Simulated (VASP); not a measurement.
Runs of VASP 6.6.1 on WC. The structure is that of space group P-6m2 (No. 187), or close to it. The cells are those of the table. 

```csv
task,potentials or basis,cell,k mesh,cutoff (eV),gap on the mesh (eV),pressure (GPa)
single point,"VASP PAW PBE potentials, release 64 (W_sv, C)","a = 2.988, b = 2.988, c = 2.829 Å, angles 90.0, 90.0, 120.0°, 2 atoms",13 × 13 × 12,600,none,-11.5
single point,"VASP PAW PBE potentials, release 64 (W_sv, C)","a = 2.930, b = 2.930, c = 2.829 Å, angles 90.0, 90.0, 120.0°, 2 atoms",13 × 13 × 12,600,none,(b)
electric field gradients,"VASP PAW PBE potentials, release 64 (W_sv, C)","a = 2.988, b = 2.988, c = 2.829 Å, angles 90.0, 90.0, 120.0°, 2 atoms",13 × 13 × 12,520,none,(a)
electric field gradients,"VASP PAW PBE potentials, release 64 (W_sv, C_h)","a = 2.901, b = 2.901, c = 2.829 Å, angles 90.0, 90.0, 120.0°, 2 atoms",18 × 18 × 17,1000,none,9.6
electric field gradients,"VASP PAW PBE potentials, release 64 (W_sv, C)","a = 2.930, b = 2.930, c = 2.829 Å, angles 90.0, 90.0, 120.0°, 2 atoms",13 × 13 × 12,520,none,1.8
```

Alike in all rows: level PBE; no spin polarisation; smearing fermi-dirac 0.05 eV.

Problem. Fill in the values left out.

Solution. (a) -11.4; (b) 1.7.

Caveats: spin-orbit coupling is left out, which moves the levels of the heavy elements; the stress differs along the axes, from -17 to -0 GPa (at least some runs); the stress differs along the axes, from -0 to 6 GPa (at least some runs); the cell stands under pressure (at least some runs).

A k mesh can miss the band edges, and the runs leave out spin-orbit coupling on W.

A gap of «none» marks levels without a gap at the run's occupations.

Time and hardware: 5 timed runs behind this (inputs of 2 atoms) needed 34 s to 3.3 min of wall time each (median 41 s), on one MPI rank of AMD EPYC 7R13 (Zen 3) or Intel Xeon Platinum 8488C (Sapphire Rapids). Launch command: `mpirun -np 1 vasp_std > vasp.out`. The hosts were shared with other jobs.
